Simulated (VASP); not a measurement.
# Zn24O23 (a cell with a defect) in VASP: single point with PBE

Aim: the single point of Zn24O23 (a cell with a defect) with PBE.

Everything below comes from runs of VASP 6.6.1. Logs are shortened: lines on timing, memory, paths and dates and some standing lists are left out, and cuts for length are marked.

## 1. The cell of the first run

The cell holds a defect, 47 atoms: a = 9.748 Å, b = 6.499 Å, c = 10.408 Å, α = 90.00°, β = 90.00°, γ = 120.00°.

## 2. Single point, PBE (atoms taken out, then relaxed in part)

INCAR

```
  ALGO = Normal
  EDIFF = 1E-6
  ENCUT = 520
  GGA = PE
  ISIF = 2
  ISMEAR = -1
  LASPH = T
  LCHARG = F
  LREAL = Auto
  LUSENCCL = F
  LWAVE = F
  NBANDS = 242
  NELECT = 424.0
  NELM = 80
  PREC = Accurate
  SIGMA = 0.01
```

KPOINTS

```
k-points
0
Gamma
  3 4 3
```

POSCAR

```
Zn24O23
1.0
    9.7482000000      0.0000000000      0.0000000000
   -3.2494000000      5.6281258942      0.0000000000
    0.0000000000      0.0000000000     10.4076000000
Zn O
24 23
Direct
    0.1105319841      0.3330572937     -0.0385082239
    0.1096029324      0.3328980016      0.5060766790
    0.1089877037      0.8312998582     -0.0022945634
    0.1070693519      0.8296982709      0.5049699053
    0.4466619580      0.3358805032     -0.0047476716
    0.4471416117      0.3363736791      0.5026911541
    0.4478840161      0.8351940565     -0.0031898919
    0.4476674836      0.8353732857      0.5025076495
    0.7774621238      0.3352913353     -0.0035130685
    0.7745147519      0.3341958944      0.5029150849
    0.7771168700      0.8301441072     -0.0027416896
    0.7766450212      0.8292688595      0.5036062365
    0.2400395533      0.1458574570      0.2614506377
    0.2245228013      0.1645642952      0.7483014535
    0.2435521566      0.7169451072      0.2610162929
    0.2254742447      0.6729228276      0.7487647120
    0.5590731351      0.1739984041      0.2476332105
    0.5556208660      0.1670638325      0.7507059068
    0.5558129841      0.6636777504      0.2511811554
    0.5553113892      0.6664060313      0.7498286264
    0.8472107176      0.1342895272      0.2625039357
    0.8833852928      0.1626856559      0.7480058099
    0.8888991287      0.6666400606      0.2539366445
    0.8878355953      0.6656676873      0.7507640983
    0.1106901236      0.3334043994      0.6966077257
    0.1106599545      0.8317527460      0.1902163104
    0.1107824478      0.8326621749      0.6926062313
    0.4428576315      0.3352883033      0.1871241210
    0.4446291635      0.3332098243      0.6909139052
    0.4473807397      0.8335800820      0.1885895189
    0.4452553724      0.8344737529      0.6908102755
    0.7814195301      0.3380522835      0.1882250792
    0.7769035582      0.3335764237      0.6911396884
    0.7799789063      0.8317607570      0.1888170493
    0.7773522125      0.8320478728      0.6916876671
    0.2199016770      0.1672356588      0.4415353138
    0.2224999155      0.1652870158      0.9435765886
    0.2205677986      0.6633343624      0.4410945580
    0.2235771015      0.6688030821      0.9441786463
    0.5536092811      0.1655585066      0.4368794814
    0.5557338494      0.1669357377      0.9411773065
    0.5559208387      0.6672454625      0.4395875231
    0.5562160339      0.6672058051      0.9400822744
    0.8895818375      0.1677712600      0.4420943008
    0.8873245482      0.1651605193      0.9428559192
    0.8884653467      0.6658868787      0.4416259814
    0.8895573473      0.6670399759      0.9408604504
```

Potentials or basis: VASP PAW PBE potentials, release 64 (Zn, O).

The run is started by

```bash
> cat potpaw_PBE.64/Zn/POTCAR potpaw_PBE.64/O/POTCAR > POTCAR
> mpirun -np 1 vasp_std > vasp.out
```

OUTCAR:

```text
EDIFF = 1E-6
   ENCUT = 520
   GGA = PE
   ISIF = 2
   ISMEAR = -1
   LASPH = T
   LREAL = Auto
   NELECT = 424.0
   NELM = 80
   PREC = Accurate

 ion  position               nearest neighbor table
   1  0.111  0.333  0.961-  45 1.89  39 1.90  37 1.90  16 2.93  14 2.93  22 2.93
   2  0.110  0.333  0.506-  44 1.97  38 1.98  36 1.98  25 1.98
   3  0.109  0.831  0.998-  47 1.94  37 1.96  39 1.96  26 2.00
   4  0.107  0.830  0.505-  27 1.95  46 1.96  38 2.01  36 2.01
   5  0.447  0.336  0.995-  43 1.95  41 1.95  37 1.97  28 2.00
   6  0.447  0.336  0.503-  29 1.96  42 1.97  40 1.98  36 2.02
   7  0.448  0.835  0.997-  43 1.95  41 1.95  39 1.97  30 2.00
   8  0.448  0.835  0.503-  31 1.96  42 1.97  40 1.98  38 2.02
   9  0.777  0.335  0.996-  47 1.95  41 1.96  45 1.97  32 2.00
  10  0.775  0.334  0.503-  33 1.96  46 1.97  40 1.99  44 2.01
  11  0.777  0.830  0.997-  47 1.96  43 1.96  45 1.97  34 1.99
  12  0.777  0.829  0.504-  35 1.96  46 1.97  42 1.98  44 2.01
  13  0.240  0.146  0.261-  28 1.89  36 1.90  26 1.93  15 2.80  17 3.03
  14  0.225  0.165  0.748-  29 1.95  27 1.96  25 1.99  37 2.03   1 2.93
  15  0.244  0.717  0.261-  30 1.89  38 1.90  26 1.94  13 2.80  17 3.03
  16  0.225  0.673  0.749-  31 1.95  27 1.96  25 1.99  39 2.03   1 2.93
  17  0.559  0.174  0.248-  40 1.97  32 1.98  28 1.99  30 2.01  21 2.95  13 3.03  15 3.03
  18  0.556  0.167  0.751-  33 1.97  29 1.97  31 1.97  41 1.98
  19  0.556  0.664  0.251-  42 1.96  28 1.97  30 1.98  34 2.00  21 2.96
  20  0.555  0.666  0.750-  35 1.97  29 1.97  31 1.97  43 1.98
  21  0.847  0.134  0.263-  34 1.90  32 1.90  44 1.90  17 2.95  19 2.96
  22  0.883  0.163  0.748-  35 1.95  33 1.95  25 1.99  45 2.03   1 2.93
  23  0.889  0.667  0.254-  46 1.95  34 1.97  32 1.97  26 1.99
  24  0.888  0.666  0.751-  35 1.97  33 1.97  27 1.98  47 1.98
  25  0.111  0.333  0.697-   2 1.98  14 1.99  16 1.99  22 1.99
  26  0.111  0.832  0.190-  13 1.93  15 1.94  23 1.99   3 2.00
  27  0.111  0.833  0.693-   4 1.95  14 1.96  16 1.96  24 1.98
  28  0.443  0.335  0.187-  13 1.89  19 1.97  17 1.99   5 2.00
[... 17 lines left out ...]
  46  0.888  0.666  0.442-  23 1.95   4 1.96  12 1.97  10 1.97
  47  0.890  0.667  0.941-   3 1.94   9 1.95  11 1.96  24 1.98

  Warning from LATTYP: Monoclinic adjustment (A1->A3, A2->A1, A3->A2)!
  Warning from LATTYP: Got some problem with cell dimensions!
  Tried to take original basis but could not verify dimensions!
  LATTYP: Found a simple monoclinic cell.
 ALAT       =     6.4988000001
 B/A-ratio  =     1.6014648858
 C/A-ratio  =     1.3228756555
 COS(beta)  =    -0.1889822365

  Lattice vectors:

 A1 = (  -3.2494000000,   5.6281258942,   0.0000000000)
 A2 = (   0.0000000000,   0.0000000000, -10.4076000000)
 A3 = (  -6.4988000000,  -5.6281258942,   0.0000000000)

Analysis of symmetry for initial positions (statically):
=====================================================================
 Subroutine PRICEL returns:
 Original cell was already a primitive cell.

 Routine SETGRP: Setting up the symmetry group for a
 simple monoclinic supercell.

 Subroutine GETGRP returns: Found  1 space group operations
 (whereof  1 operations were pure point group operations)
 out of a pool of  4 trial point group operations.

The static configuration has the point symmetry C_1 .

Analysis of symmetry for dynamics (positions and initial velocities):
=====================================================================
 Subroutine PRICEL returns:
 Original cell was already a primitive cell.

 Routine SETGRP: Setting up the symmetry group for a
 simple monoclinic supercell.

 Subroutine GETGRP returns: Found  1 space group operations
 (whereof  1 operations were pure point group operations)
 out of a pool of  4 trial point group operations.

The dynamic configuration has the point symmetry C_1 .

 Subroutine INISYM returns: Found  1 space group operations
 (whereof  1 operations are pure point group operations),
 and found     1 'primitive' translations

----------------------------------------------------------------------------------------

                                     Primitive cell

  volume of cell :     571.0036

  direct lattice vectors                    reciprocal lattice vectors
     9.748200000  0.000000000  0.000000000     0.102583041  0.059226346 -0.000000000
    -3.249400000  5.628125894  0.000000000     0.000000000  0.177679039  0.000000000
[... 105 lines left out ...]

 KPOINTS: k-points

Automatic generation of k-mesh.
 Grid dimensions read from file:
 generate k-points for:    3    4    3

 Generating k-lattice:

  Cartesian coordinates                     Fractional coordinates (reciprocal lattice)
     0.034194347  0.019742115 -0.000000000     0.333333333 -0.000000000  0.000000000
     0.000000000  0.044419760  0.000000000     0.000000000  0.250000000  0.000000000
     0.000000000 -0.000000000  0.032027877     0.000000000  0.000000000  0.333333333

  Length of vectors
     0.039484231  0.044419760  0.032027877

  Shift w.r.t. Gamma in fractional coordinates (k-lattice)
     0.000000000  0.000000000  0.000000000

 Subroutine IBZKPT returns following result:
 ===========================================

 Found     19 irreducible k-points:

 Following reciprocal coordinates:
            Coordinates               Weight
  0.000000  0.000000  0.000000      1.000000
  0.333333  0.000000  0.000000      2.000000
  0.000000  0.250000  0.000000      2.000000
  0.333333  0.250000  0.000000      2.000000
 -0.333333  0.250000  0.000000      2.000000
  0.000000  0.500000  0.000000      1.000000
[... 11 lines left out ...]
  0.333333  0.500000  0.333333      2.000000
 -0.333333  0.500000  0.333333      2.000000
   k-points           NKPTS =     19   k-points in BZ     NKDIM =     19   number of bands    NBANDS=    242
   number of dos      NEDOS =    301   number of ions     NIONS =     47
   total plane-waves  NPLWV = 307200
   dimension x,y,z NGX =    80 NGY =   48 NGZ =   80
   dimension x,y,z NGXF=   160 NGYF=   96 NGZF=  160
   ions per type =              24  23
   NGX,Y,Z   is equivalent  to a cutoff of  13.64, 12.28, 12.78 a.u.
   NGXF,Y,Z  is equivalent  to a cutoff of  27.29, 24.56, 25.56 a.u.
 SYSTEM =  unknown system
   PREC   = accura    normal or accurate (medium, high low for compatibility)
   ISTART =      0    job   : 0-new  1-cont  2-samecut
   ICHARG =      2    charge: 1-file 2-atom 10-const
   ISPIN  =      1    spin polarized calculation?
   LNONCOLLINEAR =      F non collinear calculations
   LSORBIT =      F    spin-orbit coupling
   LASPH  =      T    aspherical Exc in radial PAW
   ENCUT  =  520.0 eV  38.22 Ry    6.18 a.u.  18.13 12.08 19.35*2*pi/ulx,y,z
   NELM   =     80;   NELMIN=  2; NELMDL= -5     # of ELM steps
   EDIFF  = 0.1E-05   stopping-criterion for ELM
   LREAL  =      T    real-space projection
   EDIFFG = 0.1E-04   stopping-criterion for IOM
   NSW    =      0    number of steps for IOM
   IBRION =     -1    ionic relax: 0-MD 1-quasi-New 2-CG
   NFREE  =      0    steps in history (QN), initial steepest desc. (CG)
   ISIF   =      2    stress and relaxation
   ISYM   =      2    0-nonsym 1-usesym 2-fastsym
   POTIM  = 0.5000    time-step for ionic-motion
   TEBEG  =    0.0;   TEEND  =   0.0 temperature during run
   PSTRESS=    0.0 pullay stress
   NELECT =     424.0000    total number of electrons
   NUPDOWN=      -1.0000    fix difference up-down
   EMIN   =  10.00;   EMAX   =-10.00  energy-range for DOS
   EFERMI =   0.00;   METHOD = LEGACY
   ISMEAR =    -1;   SIGMA  =   0.01  broadening in eV -4-tet -1-fermi 0-gaus
   EFERMI_NEDOS =   21; number of points for ismear=-14 and -15
   IALGO  =     38    algorithm
   IMIX   =      4    mixing-type and parameters
     AMIX     =   0.40;   BMIX     =  1.00
     AMIX_MAG =   1.60;   BMIX_MAG =  1.00
  volume/ion in A,a.u.               =      12.15        81.99
  Fermi-wavevector in a.u.,A,eV,Ry     =   1.482463  2.801449 29.901474  2.197696
  Thomas-Fermi vector in A             =   2.596246
   LORBIT       =      0    0 simple, 1 ext, 2 COOP (PROOUT), +10 PAW based schemes
   GGA     = PE    functional components
   LHFCALC =     F    Hartree Fock is set to
   AEXX    =    0.0000 exact exchange contribution
   IVDW    =     0    specifies the selected vdW correction
   LEPSILON=     F    determine dielectric tensor
   LRPA    =     F    only Hartree local field effects (RPA)
 non-spin polarized calculation
  energy-cutoff  :      520.00
  volume of cell :      571.00
 maximum number of plane-waves:     15412
 NGX is ok and might be reduce to    80

 number of electron     424.0000067 magnetization

 Free energy of the ion-electron system (eV)
  ---------------------------------------------------
  ext. energy  EPLUGINS =         0.00000000
  ---------------------------------------------------
  free energy    TOTEN  =      -208.99741241 eV

  energy without entropy =     -208.99741241  energy(sigma->0) =     -208.99741241

 E-fermi :   1.4035     XC(G=0): -10.7438

 val. band max:        1.1971774808   @ k =   0.0000   0.0000   0.0000
 cond. band min:       1.6023455377   @ k =   0.0000   0.0000   0.0000
 fundamental gap:      0.4051680569
 Fermi energy:         1.4035062695

 k-point     1 :       0.0000    0.0000    0.0000
  band No.  band energies     occupation
      1     -17.0984      2.00000
      2     -16.7637      2.00000
      3     -16.7226      2.00000
      4     -16.6990      2.00000
      5     -16.6893      2.00000
      6     -16.5561      2.00000
[... 4302 lines left out ...]
    223       6.5661      0.00000
    224       6.8072      0.00000
 [bands above 224 left out]

------------------------ aborting loop because EDIFF is reached ----------------------------------------

  FORCE on cell =-STRESS in cart. coord.  units (eV):
  Direction    XX          YY          ZZ          XY          YZ          ZX
  --------------------------------------------------------------------------------------
  -------------------------------------------------------------------------------------
  Total       11.7396737     12.1987913     13.3319840     -0.2949002     -0.1022593     -0.2609176
  in kB       32.9403176     34.2285542     37.4081765     -0.8274598     -0.2869290     -0.7321081
  external PRESSURE =      34.8590161 kB  Pullay stress =       0.0000000 kB

 VOLUME and BASIS-vectors are now :
 -----------------------------------------------------------------------------
  energy-cutoff  :      520.00
  volume of cell :      571.00
      direct lattice vectors                 reciprocal lattice vectors
     9.748200000  0.000000000  0.000000000     0.102583041  0.059226346 -0.000000000
    -3.249400000  5.628125894  0.000000000     0.000000000  0.177679039  0.000000000
     0.000000000  0.000000000 10.407600000     0.000000000 -0.000000000  0.096083631

 POSITION                                       TOTAL-FORCE (eV/Angst)
 -----------------------------------------------------------------------------------
     -0.00475      1.87449     10.00682         0.001847     -0.000913      0.028639
     -0.01329      1.87359      5.26704        -0.007302     -0.003853      0.017306
     -1.63879      4.67866     10.38372        -0.002945      0.000165     -0.002891
     -1.65229      4.66965      5.25552         0.009999      0.007454     -0.004603
      3.26274      1.89038     10.35819         0.001782     -0.000242     -0.007569
      3.26581      1.89315      5.23181        -0.008547     -0.004603      0.000313
[... 39 lines left out ...]
      6.49721      3.74770      4.59627        -0.002419     -0.002210     -0.010539
      6.50410      3.75418      9.79210         0.001627     -0.001464      0.007480
 -----------------------------------------------------------------------------------
    total drift:                               -0.002533     -0.005304     -0.026723

  FREE ENERGIE OF THE ION-ELECTRON SYSTEM (eV)
  ---------------------------------------------------
  free  energy   TOTEN  =      -208.9974124102 eV

  energy  without entropy=     -208.9974124102  energy(sigma->0) =     -208.99741241
```

It took 14 min on 1 × NVIDIA H100 80GB with 1 thread of AMD EPYC 7R13 (Zen 3), shared host; peak memory 2.6 GiB.

Results:

| Quantity | Value |
| --- | --- |
| Free energy | -208.9974 eV |
| Largest force | 0.051 eV/Å |

Forces in eV/Å, atoms in the order of the input:
```
Zn   0.002 -0.001  0.029
Zn  -0.007 -0.004  0.017
Zn  -0.003  0.000 -0.003
Zn   0.010  0.007 -0.005
Zn   0.002  0.000 -0.008
Zn  -0.009 -0.005  0.000
Zn   0.000  0.000 -0.005
Zn  -0.008 -0.004  0.000
Zn  -0.005  0.001 -0.003
Zn   0.005 -0.013 -0.002
Zn   0.001 -0.003 -0.001
Zn  -0.002  0.013 -0.005
Zn  -0.036  0.007 -0.023
Zn  -0.011  0.008  0.004
Zn  -0.015 -0.034 -0.024
Zn  -0.003 -0.013  0.008
Zn   0.001 -0.005 -0.013
Zn  -0.003 -0.001  0.001
Zn   0.007  0.011 -0.010
Zn   0.000 -0.003 -0.002
Zn   0.029  0.018 -0.005
Zn   0.015  0.009  0.001
Zn   0.000  0.001 -0.009
Zn   0.003  0.004 -0.002
O   -0.002  0.001  0.009
O   -0.030 -0.019 -0.036
O   -0.006 -0.004  0.012
O    0.023  0.025 -0.017
O    0.004  0.002  0.009
O    0.035  0.016 -0.019
O    0.006  0.002  0.005
O   -0.006  0.024 -0.023
O   -0.001  0.003  0.003
O    0.009 -0.033 -0.024
O    0.004 -0.003  0.005
O   -0.007  0.005  0.036
O    0.027 -0.015  0.011
O   -0.001 -0.007  0.031
O    0.002  0.034  0.016
O   -0.006 -0.004 -0.005
O   -0.001 -0.003  0.015
O   -0.002 -0.001 -0.007
O   -0.002  0.001  0.010
O    0.009  0.005  0.020
O   -0.028 -0.017  0.010
O   -0.002 -0.002 -0.011
O    0.002 -0.001  0.007
```

Caveat: the cell carries a net charge on a neutralising background, which shifts energy and pressure; the cell differs from its parent crystal (atoms taken out, then relaxed in part); the cell is charged against a uniform background, so pressure and absolute levels hang on convention.
